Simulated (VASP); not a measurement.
# Na (Im-3m) in VASP: relaxation of cell and atoms with r2SCAN

Aim: the relaxation of cell and atoms of Na with r2SCAN.

Program: VASP 6.6.1. These are calculated values, not measurements. Logs are shortened: lines on timing, memory, paths and dates and some standing lists are left out, and cuts for length are marked.

### Step 1. The cell of the first run

The structure is cubic, space group Im-3m (No. 229). The conventional cell has a = 4.282 Å, b = 4.282 Å, c = 4.282 Å, α = 90.00°, β = 90.00°, γ = 90.00°. Within 4.9 Å of Na (site symmetry m-3m) lie 14 Na at 3.71 to 4.28 Å.

### Step 2. Relaxation of cell and atoms, r2SCAN

File POSCAR:

```
Na
1.0
   -2.1410000000      2.1410000000      2.1410000000
    2.1410000000     -2.1410000000      2.1410000000
    2.1410000000      2.1410000000     -2.1410000000
Na
1
Direct
    0.0000000000      0.0000000000      0.0000000000
```

File INCAR.step1:

```
SYSTEM = Na
PREC = Accurate ; ENCUT = 550
ISMEAR = -1 ; SIGMA = 0.05
LREAL = .FALSE. ; LASPH = .TRUE.
NELM = 120 ; GGA = PE
ALGO = Normal ; EDIFF = 1E-5
LWAVE = .TRUE. ; LCHARG = .FALSE.
GGA_COMPAT = .FALSE. ; IBRION = 2
ISIF = 3 ; EDIFFG = -0.005
NELMIN = 4 ; NSW = 100
```

File INCAR.step2:

```
SYSTEM = Na
PREC = Accurate ; ENCUT = 550
EDIFF = 1E-7 ; ISMEAR = -1
SIGMA = 0.05 ; LREAL = .FALSE.
LASPH = .TRUE. ; NELM = 120
ALGO = Normal ; ISIF = 3
LWAVE = .FALSE. ; LCHARG = .FALSE.
METAGGA = R2SCAN ; LMIXTAU = .TRUE.
IBRION = 2 ; NSW = 50
EDIFFG = -0.02 ; ISTART = 1
GGA_COMPAT = .FALSE. ; NELMIN = 4
```

File KPOINTS:

```
Automatic mesh
0
G
  8 8 8
  0 0 0
```

Potentials or basis: VASP PAW PBE potentials, release 64 (Na_pv).

Command:

```
cat potpaw_PBE.64/Na_pv/POTCAR > POTCAR
cp INCAR.step1 INCAR
mpirun -np 1 vasp_std > vasp.out
cp INCAR.step2 INCAR
mpirun -np 1 vasp_std > vasp.out
```

OUTCAR:

```text
SYSTEM = Na
   PREC = Accurate
   ENCUT = 550
   EDIFF = 1E-7
   ISMEAR = -1
   LREAL = .FALSE.
   LASPH = .TRUE.
   NELM = 120
   ISIF = 3
   METAGGA = R2SCAN
   IBRION = 2
   NSW = 50
   EDIFFG = -0.02
   ISTART = 1
   NELMIN = 4

 ion  position               nearest neighbor table
   1  0.000  0.000  0.000-

  LATTYP: Found a body centered cubic cell.
 ALAT       =     4.2820000000

  Lattice vectors:

 A1 = (  -2.1410000000,   2.1410000000,   2.1410000000)
 A2 = (   2.1410000000,  -2.1410000000,   2.1410000000)
 A3 = (   2.1410000000,   2.1410000000,  -2.1410000000)

Analysis of symmetry for initial positions (statically):
=====================================================================
 Subroutine PRICEL returns:
 Original cell was already a primitive cell.

 Routine SETGRP: Setting up the symmetry group for a
 body centered cubic supercell.

 Subroutine GETGRP returns: Found 48 space group operations
 (whereof 48 operations were pure point group operations)
 out of a pool of 48 trial point group operations.

The static configuration has the point symmetry O_h .

Analysis of symmetry for dynamics (positions and initial velocities):
=====================================================================
 Subroutine PRICEL returns:
 Original cell was already a primitive cell.

 Routine SETGRP: Setting up the symmetry group for a
 body centered cubic supercell.

 Subroutine GETGRP returns: Found 48 space group operations
 (whereof 48 operations were pure point group operations)
 out of a pool of 48 trial point group operations.

The dynamic configuration has the point symmetry O_h .

 Subroutine INISYM returns: Found 48 space group operations
 (whereof 48 operations are pure point group operations),
 and found     1 'primitive' translations

----------------------------------------------------------------------------------------

                                     Primitive cell

  volume of cell :      39.2564

  direct lattice vectors                    reciprocal lattice vectors
    -2.141000000  2.141000000  2.141000000     0.000000000  0.233535731  0.233535731
[... 92 lines left out ...]
   POTIM  = 0.5000    time-step for ionic-motion
   TEBEG  =    0.0;   TEEND  =   0.0 temperature during run
   PSTRESS=    0.0 pullay stress
   NELECT =       7.0000    total number of electrons
   NUPDOWN=      -1.0000    fix difference up-down
   EMIN   =  10.00;   EMAX   =-10.00  energy-range for DOS
   EFERMI =   0.00;   METHOD = LEGACY
   ISMEAR =    -1;   SIGMA  =   0.05  broadening in eV -4-tet -1-fermi 0-gaus
   EFERMI_NEDOS =   21; number of points for ismear=-14 and -15
   IALGO  =     38    algorithm
   IMIX   =      4    mixing-type and parameters
     AMIX     =   0.40;   BMIX     =  1.00
     AMIX_MAG =   1.60;   BMIX_MAG =  1.00
  volume/ion in A,a.u.               =      39.26       264.91
  Fermi-wavevector in a.u.,A,eV,Ry     =   0.921448  1.741284 11.552251  0.849066
  Thomas-Fermi vector in A             =   2.046866
   LORBIT       =      0    0 simple, 1 ext, 2 COOP (PROOUT), +10 PAW based schemes
   METAGGA = R2SCAN    functional components
   LHFCALC =     F    Hartree Fock is set to
   AEXX    =    0.0000 exact exchange contribution
   IVDW    =     0    specifies the selected vdW correction
   LEPSILON=     F    determine dielectric tensor
   LRPA    =     F    only Hartree local field effects (RPA)
 conjugate gradient relaxation of ions
 non-spin polarized calculation
  energy-cutoff  :      550.00
  volume of cell :       39.26
 maximum number of plane-waves:      1168
   NGX = 15   NGY = 15   NGZ = 15

--------------------------------------- Ionic step        1  -------------------------------------------

 number of electron       7.0000011 magnetization

 Free energy of the ion-electron system (eV)
  ---------------------------------------------------
  ext. energy  EPLUGINS =         0.00000000
  ---------------------------------------------------
  free energy    TOTEN  =        -3.54627835 eV

  energy without entropy =       -3.54054458  energy(sigma->0) =       -3.54341147

------------------------ aborting loop because EDIFF is reached ----------------------------------------

  FORCE on cell =-STRESS in cart. coord.  units (eV):
  Direction    XX          YY          ZZ          XY          YZ          ZX
  --------------------------------------------------------------------------------------
  -------------------------------------------------------------------------------------
  Total       -0.0786095     -0.0786095     -0.0786095      0.0000000      0.0000000     -0.0000000
  in kB       -3.2083029     -3.2083029     -3.2083029      0.0000000      0.0000000     -0.0000000
  external PRESSURE =      -3.2083029 kB  Pullay stress =       0.0000000 kB
[... 92 lines left out ...]
--------------------------------------- Ionic step        4  -------------------------------------------

 number of electron       7.0000013 magnetization

 Free energy of the ion-electron system (eV)
  ---------------------------------------------------
  ext. energy  EPLUGINS =         0.00000000
  ---------------------------------------------------
  free energy    TOTEN  =        -3.54749064 eV

  energy without entropy =       -3.54181642  energy(sigma->0) =       -3.54465353

 E-fermi :   0.3380     XC(G=0):  -6.8250

 val. band max:        0.1791934457   @ k =   0.2500   0.2500   0.0000
 cond. band min:       0.4372782899   @ k =   0.3750   0.1250   0.0000
 fundamental gap:      0.2580848442
 Fermi energy:         0.3379956252

 k-point     1 :       0.0000    0.0000    0.0000
  band No.  band energies     occupation
      1     -25.7856      2.00000
      2     -25.7856      2.00000
      3     -25.7856      2.00000
      4      -3.1633      2.00000
      5      12.4590      0.00000
      6      12.4590      0.00000
      7      12.4590      0.00000
[... 221 lines left out ...]
 k-point    24 :      -0.3750    0.3750    0.2500
  band No.  band energies     occupation
      1     -25.8095      2.00000
      2     -25.8009      2.00000
      3     -25.7976      2.00000
      4       0.4534      0.18099
      5       4.7043      0.00000
      6       6.6429      0.00000
      7       7.3365      0.00000

 [... further k-points ...]

------------------------ aborting loop because EDIFF is reached ----------------------------------------

  FORCE on cell =-STRESS in cart. coord.  units (eV):
  Direction    XX          YY          ZZ          XY          YZ          ZX
  --------------------------------------------------------------------------------------
  -------------------------------------------------------------------------------------
  Total       -0.0089981     -0.0089981     -0.0089981     -0.0000000      0.0000000     -0.0000000
  in kB       -0.3761904     -0.3761904     -0.3761904     -0.0000000      0.0000000     -0.0000000
  external PRESSURE =      -0.3761904 kB  Pullay stress =       0.0000000 kB
[... 16 lines left out ...]
  FREE ENERGIE OF THE ION-ELECTRON SYSTEM (eV)
  ---------------------------------------------------
  free  energy   TOTEN  =        -3.5474906399 eV

  energy  without entropy=       -3.5418164162  energy(sigma->0) =       -3.54465353

 reached required accuracy - stopping structural energy minimisation
```

OSZICAR.step1:

```text
N       E                     dE             d eps       ncg     rms          rms(c)
DAV:   1     0.209135389561E+02    0.20914E+02   -0.39253E+03   406   0.865E+02
DAV:   2    -0.861901665924E+00   -0.21775E+02   -0.21768E+02   420   0.140E+02
DAV:   3    -0.129800664946E+01   -0.43610E+00   -0.43610E+00   525   0.282E+01
[... 49 lines left out ...]
DAV:   1    -0.130501754475E+01   -0.70692E-03   -0.22179E-02   406   0.338E+00    0.180E-01
DAV:   2    -0.130450865887E+01    0.50889E-03   -0.62499E-04   406   0.544E-01    0.907E-02
DAV:   3    -0.130434590453E+01    0.16275E-03   -0.29376E-04   406   0.358E-01    0.918E-03
DAV:   4    -0.130433543138E+01    0.10473E-04   -0.99957E-06   203   0.760E-02    0.738E-04
DAV:   5    -0.130433538488E+01    0.46507E-07   -0.28269E-07   203   0.102E-02
   8 F= -.13043354E+01 E0= -.13014243E+01  d E =-.272293E-02
```

Run time: 2.5 min. Hardware: 1 thread of Intel Xeon 8481C, shared host; peak memory 0.16 GiB.

Results:

| Item | Value |
| --- | --- |
| Free energy | -3.5475 eV |
| Relaxed volume | 38.32 Å³/atom |
| Relaxed cell | a = 3.679 Å, b = 3.679 Å, c = 3.679 Å, α = 109.47°, β = 109.47°, γ = 109.47° |
| Space group after relaxing (to 0.1 Å) | Im-3m (No. 229) |
| Energy gained by relaxing | 1.2 meV/atom |
| Ionic steps | 4 |
| Pressure after relaxing | 0.0 GPa |
| Band gap on the k mesh | zero (an odd number of electrons rules out a gap without spin polarisation) |

Step by step:
```tsv
step	energy change (eV)	largest force (eV/Å)	pressure (GPa)	volume (Å³)
1	0.0000	0.0000	-0.32	39.26
2	-0.0008	0.0000	-0.17	38.81
3	-0.0010	0.0000	-0.12	38.65
4	-0.0012	0.0000	-0.04	38.32
```

Final structure:
```xyz
1
Lattice="-2.1239 2.1239 2.1239 2.1239 -2.1239 2.1239 2.1239 2.1239 -2.1239" Properties=species:S:1:pos:R:3 pbc="T T T"
Na    2.1239    2.1239    2.1239
```

Levels at points of the mesh, in eV from the Fermi level:
```csv
k point,band 1,band 2,band 3,band 4,band 5,band 6,band 7
"(0.00, 0.00, 0.00)",-26.12,-26.12,-26.12,-3.50,12.12,12.12,12.12
"(0.50, 0.00, 0.00)",-26.16,-26.13,-26.12,0.63,1.31,8.44,9.71
"(0.50, 0.50, 0.50)",-26.15,-26.15,-26.15,4.57,4.57,5.10,5.10
```

Caveat: the PAW data sets were made with another functional, which shifts forces and pressure a little.

The gap in the log of VASP goes by the Fermi energy; the results here count the filled bands.